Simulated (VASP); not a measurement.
# FeSi2 (P4/mmm) in VASP: single point with PBEsol

Aim: the single point of FeSi2 with PBEsol.

Program: VASP 6.6.1. These are calculated values, not measurements. Logs are shortened: lines on timing, memory, paths and dates and some standing lists are left out, and cuts for length are marked.

### 1 The cell of the first run

Symmetry: P4/mmm, No. 123, tetragonal system. The conventional cell has a = 2.676 Å, b = 2.676 Å, c = 5.106 Å, α = 90.00°, β = 90.00°, γ = 90.00°. Fe (site symmetry 4/mmm) has 8 Si at 2.35 Å and 4 Fe at 2.68 Å within 3.1 Å. Si (site symmetry 4mm) has 6 Si at 2.33 to 2.78 Å and 4 Fe at 2.35 Å within 3.1 Å.

### 2 Single point, PBEsol

Contents of POSCAR:

```
FeSi2
1.0
    2.6762815761      0.0000000000      0.0000000000
    0.0000000000      2.6762815761      0.0000000000
    0.0000000000      0.0000000000      5.1063623108
Fe Si
1 2
Direct
    0.0000000000      0.0000000000      0.0000000000
    0.5000000000      0.5000000000      0.2719321960
    0.5000000000      0.5000000000      0.7280678040
```

Contents of INCAR.step1:

```
SYSTEM = FeSi2
ALGO = Normal
EDIFF = 1E-6
ENCUT = 520
GGA = PS
ISIF = 2
ISMEAR = 0
LASPH = .TRUE.
LCHARG = .TRUE.
LMAXMIX = 4
LREAL = .FALSE.
LWAVE = .FALSE.
NBANDS = 15
NELM = 60
PREC = Accurate
SIGMA = 0.1
```

Contents of KPOINTS.step1:

```
k-points
0
G
  16 16 8
  0 0 0
```

Contents of INCAR.step2:

```
SYSTEM = FeSi2
ALGO = Normal
EDIFF = 1E-6
ENCUT = 520
GGA = PS
ICHARG = 11
ISIF = 2
ISMEAR = -5
LASPH = .TRUE.
LCHARG = .FALSE.
LMAXMIX = 4
LORBIT = 11
LREAL = .FALSE.
LWAVE = .FALSE.
NBANDS = 15
NEDOS = 1001
NELM = 60
PREC = Accurate
SIGMA = 0.1
```

Contents of KPOINTS.step2:

```
k-points
0
G
  24 24 12
  0 0 0
```

Potentials or basis: VASP PAW PBE potentials, release 64 (Fe, Si).

Launch:

```bash
$ cat potpaw_PBE.64/Fe/POTCAR potpaw_PBE.64/Si/POTCAR > POTCAR
$ cp INCAR.step1 INCAR
$ cp KPOINTS.step1 KPOINTS
$ mpirun -np 1 vasp_std > vasp.out
$ cp INCAR.step2 INCAR
$ cp KPOINTS.step2 KPOINTS
$ mpirun -np 1 vasp_std > vasp.out
```

OUTCAR:

```text
SYSTEM = FeSi2
   EDIFF = 1E-6
   ENCUT = 520
   GGA = PS
   ICHARG = 11
   ISIF = 2
   ISMEAR = -5
   LASPH = .TRUE.
   LORBIT = 11
   LREAL = .FALSE.
   NELM = 60
   PREC = Accurate

 ion  position               nearest neighbor table
   1  0.000  0.000  0.000-   2 2.35   3 2.35   2 2.35   3 2.35   2 2.35   3 2.35   2 2.35   3 2.35

   2  0.500  0.500  0.272-   3 2.33   1 2.35   1 2.35   1 2.35   1 2.35   3 2.78
   3  0.500  0.500  0.728-   2 2.33   1 2.35   1 2.35   1 2.35   1 2.35   2 2.78

  LATTYP: Found a simple tetragonal cell.
 ALAT       =     2.6762815761
 C/A-ratio  =     1.9080063759

  Lattice vectors:

 A1 = (   2.6762815761,   0.0000000000,   0.0000000000)
 A2 = (   0.0000000000,   2.6762815761,   0.0000000000)
 A3 = (   0.0000000000,   0.0000000000,   5.1063623108)

Analysis of symmetry for initial positions (statically):
=====================================================================
 Subroutine PRICEL returns:
 Original cell was already a primitive cell.

 Routine SETGRP: Setting up the symmetry group for a
 simple tetragonal supercell.

 Subroutine GETGRP returns: Found 16 space group operations
 (whereof 16 operations were pure point group operations)
 out of a pool of 16 trial point group operations.

The static configuration has the point symmetry D_4h.

Analysis of symmetry for dynamics (positions and initial velocities):
=====================================================================
 Subroutine PRICEL returns:
 Original cell was already a primitive cell.

 Routine SETGRP: Setting up the symmetry group for a
 simple tetragonal supercell.

 Subroutine GETGRP returns: Found 16 space group operations
 (whereof 16 operations were pure point group operations)
 out of a pool of 16 trial point group operations.

The dynamic configuration has the point symmetry D_4h.

 Subroutine INISYM returns: Found 16 space group operations
 (whereof 16 operations are pure point group operations),
 and found     1 'primitive' translations

----------------------------------------------------------------------------------------

                                     Primitive cell

  volume of cell :      36.5742

  direct lattice vectors                    reciprocal lattice vectors
     2.676281576  0.000000000  0.000000000     0.373652761  0.000000000  0.000000000
     0.000000000  2.676281576  0.000000000     0.000000000  0.373652761  0.000000000
     0.000000000  0.000000000  5.106362311     0.000000000  0.000000000  0.195834126

  length of vectors
     2.676281576  2.676281576  5.106362311     0.373652761  0.373652761  0.195834126

  position of ions in fractional coordinates (direct lattice)
     0.000000000  0.000000000  0.000000000
     0.500000000  0.500000000  0.271932196
     0.500000000  0.500000000  0.728067804

  ion indices of the primitive-cell ions
   primitive index   ion index
                 1           1
                 2           2
                 3           3

----------------------------------------------------------------------------------------

 KPOINTS: k-points

Automatic generation of k-mesh.
 Grid dimensions read from file:
 generate k-points for:   24   24   12

 Generating k-lattice:

  Cartesian coordinates                     Fractional coordinates (reciprocal lattice)
     0.015568865  0.000000000  0.000000000     0.041666667  0.000000000  0.000000000
     0.000000000  0.015568865  0.000000000     0.000000000  0.041666667  0.000000000
     0.000000000  0.000000000  0.016319510     0.000000000  0.000000000  0.083333333

  Length of vectors
     0.015568865  0.015568865  0.016319510

  Shift w.r.t. Gamma in fractional coordinates (k-lattice)
     0.000000000  0.000000000  0.000000000

 TETIRR: Found  10368 inequivalent tetrahedra from    41472

 Subroutine IBZKPT returns following result:
 ===========================================

 Found    637 irreducible k-points:

 Following reciprocal coordinates:
            Coordinates               Weight
  0.000000  0.000000  0.000000      1.000000
  0.041667  0.000000  0.000000      4.000000
  0.083333  0.000000  0.000000      4.000000
  0.125000  0.000000  0.000000      4.000000
  0.166667  0.000000  0.000000      4.000000
  0.208333  0.000000  0.000000      4.000000
[... 16 lines left out ...]
  0.416667  0.041667  0.000000      8.000000
  0.458333  0.041667  0.000000      8.000000
 [... further k-points ...]
   k-points           NKPTS =    637   k-points in BZ     NKDIM =    637   number of bands    NBANDS=     15
   number of dos      NEDOS =   1001   number of ions     NIONS =      3
   total plane-waves  NPLWV =  16000
   dimension x,y,z NGX =    20 NGY =   20 NGZ =   40
   dimension x,y,z NGXF=    40 NGYF=   40 NGZF=   80
   ions per type =               1   2
   NGX,Y,Z   is equivalent  to a cutoff of  12.42, 12.42, 13.02 a.u.
   NGXF,Y,Z  is equivalent  to a cutoff of  24.85, 24.85, 26.05 a.u.
 SYSTEM =  FeSi2
   PREC   = accura    normal or accurate (medium, high low for compatibility)
   ISTART =      0    job   : 0-new  1-cont  2-samecut
   ICHARG =     11    charge: 1-file 2-atom 10-const
   ISPIN  =      1    spin polarized calculation?
   LNONCOLLINEAR =      F non collinear calculations
   LSORBIT =      F    spin-orbit coupling
   LASPH  =      T    aspherical Exc in radial PAW
   ENCUT  =  520.0 eV  38.22 Ry    6.18 a.u.   4.98  4.98  9.49*2*pi/ulx,y,z
   NELM   =     60;   NELMIN=  2; NELMDL=  0     # of ELM steps
   EDIFF  = 0.1E-05   stopping-criterion for ELM
   LREAL  =      F    real-space projection
   EDIFFG = 0.1E-04   stopping-criterion for IOM
   NSW    =      0    number of steps for IOM
   IBRION =     -1    ionic relax: 0-MD 1-quasi-New 2-CG
   NFREE  =      0    steps in history (QN), initial steepest desc. (CG)
   ISIF   =      2    stress and relaxation
   ISYM   =      2    0-nonsym 1-usesym 2-fastsym
   POTIM  = 0.5000    time-step for ionic-motion
   TEBEG  =    0.0;   TEEND  =   0.0 temperature during run
   PSTRESS=    0.0 pullay stress
   NELECT =      16.0000    total number of electrons
   NUPDOWN=      -1.0000    fix difference up-down
   EMIN   =  10.00;   EMAX   =-10.00  energy-range for DOS
   EFERMI =   0.00;   METHOD = LEGACY
   ISMEAR =    -5;   SIGMA  =   0.10  broadening in eV -4-tet -1-fermi 0-gaus
   EFERMI_NEDOS =   21; number of points for ismear=-14 and -15
   IALGO  =     38    algorithm
   IMIX   =      4    mixing-type and parameters
     AMIX     =   0.40;   BMIX     =  1.00
     AMIX_MAG =   1.60;   BMIX_MAG =  1.00
  volume/ion in A,a.u.               =      12.19        82.27
  Fermi-wavevector in a.u.,A,eV,Ry     =   1.242767  2.348489 21.013791  1.544470
  Thomas-Fermi vector in A             =   2.377107
   LORBIT       =     11    0 simple, 1 ext, 2 COOP (PROOUT), +10 PAW based schemes
   GGA     = PS    functional components
   LHFCALC =     F    Hartree Fock is set to
   AEXX    =    0.0000 exact exchange contribution
   IVDW    =     0    specifies the selected vdW correction
   LEPSILON=     F    determine dielectric tensor
   LRPA    =     F    only Hartree local field effects (RPA)
 non-spin polarized calculation
 Fermi weights with tetrahedron method with Bloechl corrections
  energy-cutoff  :      520.00
  volume of cell :       36.57
 maximum number of plane-waves:      1008
 NGX is ok and might be reduce to    20

 number of electron      16.0000001 magnetization

 Free energy of the ion-electron system (eV)
  ---------------------------------------------------
  ext. energy  EPLUGINS =         0.00000000
  ---------------------------------------------------
  free energy    TOTEN  =       -21.95154408 eV

  energy without entropy =      -21.95154408  energy(sigma->0) =      -21.95154408

 E-fermi :  10.0800     XC(G=0): -12.1260

 val. band max:       10.0814572652   @ k =   0.4583   0.4167   0.1667
 cond. band min:      10.0030983167   @ k =   0.3750   0.3750   0.2500
 fundamental gap:     -0.0783589485
 Fermi energy:        10.0800084349

 k-point     1 :       0.0000    0.0000    0.0000
  band No.  band energies     occupation
      1      -3.9828      2.00000
      2       0.8390      2.00000
      3       2.0046      2.00000
      4       6.4243      2.00000
      5       8.3678      2.00000
      6       8.5325      2.00000
      7       8.5325      2.00000
      8       9.4201      2.00000
      9      14.6640      0.00000
     10      14.6640      0.00000
     11      16.6206      0.00000
     12      17.1929      0.00000
     13      18.0776      0.00000
     14      18.2471      0.00000
     15      19.7552      0.00000

 k-point     2 :       0.0417    0.0000    0.0000
  band No.  band energies     occupation
      1      -3.9472      2.00000
      2       0.8640      2.00000
      3       2.0389      2.00000
      4       6.4248      2.00000
      5       8.3667      2.00000
      6       8.5005      2.00000
      7       8.5392      2.00000
      8       9.3870      2.00000
      9      14.2051      0.00000
     10      14.7144      0.00000
     11      16.6628      0.00000
     12      17.4661      0.00000
     13      17.8681      0.00000
     14      18.2540      0.00000
     15      19.7661      0.00000

 k-point     3 :       0.0833    0.0000    0.0000
  band No.  band energies     occupation
      1      -3.8404      2.00000
      2       0.9384      2.00000
      3       2.1415      2.00000
      4       6.4211      2.00000
      5       8.3598      2.00000
      6       8.4069      2.00000
      7       8.5591      2.00000
      8       9.2927      2.00000
      9      13.2886      0.00000
     10      14.8616      0.00000
     11      16.7775      0.00000
     12      17.1334      0.00000
     13      17.6814      0.00000
     14      18.8593      0.00000
     15      19.7985      0.00000

 k-point     4 :       0.1250    0.0000    0.0000
  band No.  band energies     occupation
      1      -3.6633      2.00000
      2       1.0609      2.00000
      3       2.3109      2.00000
      4       6.3960      2.00000
      5       8.2578      2.00000
      6       8.3344      2.00000
      7       8.5909      2.00000
      8       9.1502      2.00000
      9      12.3173      0.00000
     10      15.0948      0.00000
     11      16.2688      0.00000
     12      17.0136      0.00000
     13      17.7117      0.00000
     14      18.8164      0.00000
     15      19.8518      0.00000
[... 307 lines left out ...]
 k-point    22 :       0.3750    0.0417    0.0000
  band No.  band energies     occupation
      1      -1.2192      2.00000
      2       2.5600      2.00000
      3       3.7125      2.00000
      4       4.5220      2.00000
      5       6.6930      2.00000
      6       7.4833      2.00000
      7       8.1241      2.00000
      8       8.9149      2.00000
      9      10.1019      0.00000
     10      12.1711      0.00000
     11      13.2240      0.00000
     12      16.7687      0.00000
     13      18.7892      0.00000
     14      19.3550      0.00000
     15      20.2766      0.00000

 k-point    23 :       0.4167    0.0417    0.0000
  band No.  band energies     occupation
      1      -0.6606      2.00000
      2       2.8137      2.00000
      3       2.9646      2.00000
      4       4.9798      2.00000
      5       6.4448      2.00000
      6       7.2425      2.00000
      7       8.0443      2.00000
      8       8.9532      2.00000
      9      10.1226      0.00000
     10      11.8291      0.00000
     11      12.7438      0.00000
     12      17.0594      0.00000
     13      18.9949      0.00000
     14      19.7163      0.00000
     15      20.5404      0.00000

 k-point    24 :       0.4583    0.0417    0.0000
  band No.  band energies     occupation
      1      -0.1515      2.00000
      2       2.3331      2.00000
      3       2.9954      2.00000
      4       5.3717      2.00000
      5       6.2670      2.00000
      6       6.9885      2.00000
      7       7.9969      2.00000
      8       8.9777      2.00000
      9      10.1436      0.00000
     10      11.6207      0.00000
     11      12.4531      0.00000
     12      17.2443      0.00000
     13      19.2295      0.00000
     14      19.9396      0.00000
     15      20.8219      0.00000

 [... further k-points ...]

------------------------ aborting loop because EDIFF is reached ----------------------------------------

  FORCE on cell =-STRESS in cart. coord.  units (eV):
  Direction    XX          YY          ZZ          XY          YZ          ZX
  --------------------------------------------------------------------------------------
  -------------------------------------------------------------------------------------
  Total        0.1568145      0.1568145      0.1821691      0.0000000      0.0000000     -0.0000000
  in kB        6.8694435      6.8694435      7.9801312      0.0000000      0.0000000     -0.0000000
  external PRESSURE =       7.2396727 kB  Pullay stress =       0.0000000 kB

 VOLUME and BASIS-vectors are now :
 -----------------------------------------------------------------------------
  energy-cutoff  :      520.00
  volume of cell :       36.57
      direct lattice vectors                 reciprocal lattice vectors
     2.676281576  0.000000000  0.000000000     0.373652761  0.000000000  0.000000000
     0.000000000  2.676281576  0.000000000     0.000000000  0.373652761  0.000000000
     0.000000000  0.000000000  5.106362311     0.000000000  0.000000000  0.195834126

 POSITION                                       TOTAL-FORCE (eV/Angst)
 -----------------------------------------------------------------------------------
      0.00000      0.00000      0.00000        -0.000000      0.000000      0.000000
      1.33814      1.33814      1.38858        -0.000000     -0.000000      0.004687
      1.33814      1.33814      3.71778         0.000000     -0.000000     -0.004687
 -----------------------------------------------------------------------------------
    total drift:                                0.000000      0.000000      0.000000

  FREE ENERGIE OF THE ION-ELECTRON SYSTEM (eV)
  ---------------------------------------------------
  free  energy   TOTEN  =       -21.9515440804 eV

  energy  without entropy=      -21.9515440804  energy(sigma->0) =      -21.95154408

 total charge

# of ion       s       p       d       tot
------------------------------------------
    1        0.470   0.710   6.714   7.894
    2        0.733   0.900   0.000   1.634
    3        0.733   0.900   0.000   1.634
--------------------------------------------------
tot          1.937   2.510   6.714  11.161
```

It took 4 min on 1 thread of Intel Xeon Platinum 8259CL at 2.50GHz (Skylake/Cascade Lake), shared host; peak memory 0.45 GiB.

Results:

```yaml
Valence_electrons_inside_the_program's_atomic_spheres: Fe 7.89; Si 1.63
```

Levels at points of the mesh, in eV from the Fermi level:
| k point | band 4 | band 5 | band 6 | band 7 | band 8 | band 9 | band 10 | band 11 | band 12 | band 13 |
| --- | --- | --- | --- | --- | --- | --- | --- | --- | --- | --- |
| (0.00, 0.00, 0.00) | -3.66 | -1.71 | -1.55 | -1.55 | -0.66 | 4.58 | 4.58 | 6.54 | 7.11 | 8.00 |
| (0.50, 0.00, 0.00) | -4.52 | -3.86 | -3.25 | -2.12 | -1.13 | 0.07 | 1.47 | 2.27 | 7.93 | 8.61 |
| (0.50, 0.50, 0.00) | -4.50 | -4.50 | -3.30 | -2.32 | 0.15 | 0.52 | 2.57 | 2.93 | 2.93 | 3.48 |
| (0.00, 0.00, 0.50) | -3.64 | -2.42 | -1.59 | -1.59 | -0.66 | 2.51 | 5.76 | 5.76 | 6.33 | 6.71 |
| (0.50, 0.00, 0.50) | -6.35 | -3.24 | -2.50 | -2.11 | -1.14 | 0.58 | 2.38 | 4.87 | 4.88 | 7.89 |
| (0.50, 0.50, 0.50) | -4.56 | -3.32 | -3.32 | -1.85 | 0.15 | 0.33 | 0.33 | 1.08 | 2.89 | 3.92 |

Caveat: the PAW data sets were made with another functional, which shifts forces and pressure a little; the run has no spin polarisation. Spin polarisation is off, so any magnetic state and its effect on volume and gap are missing.
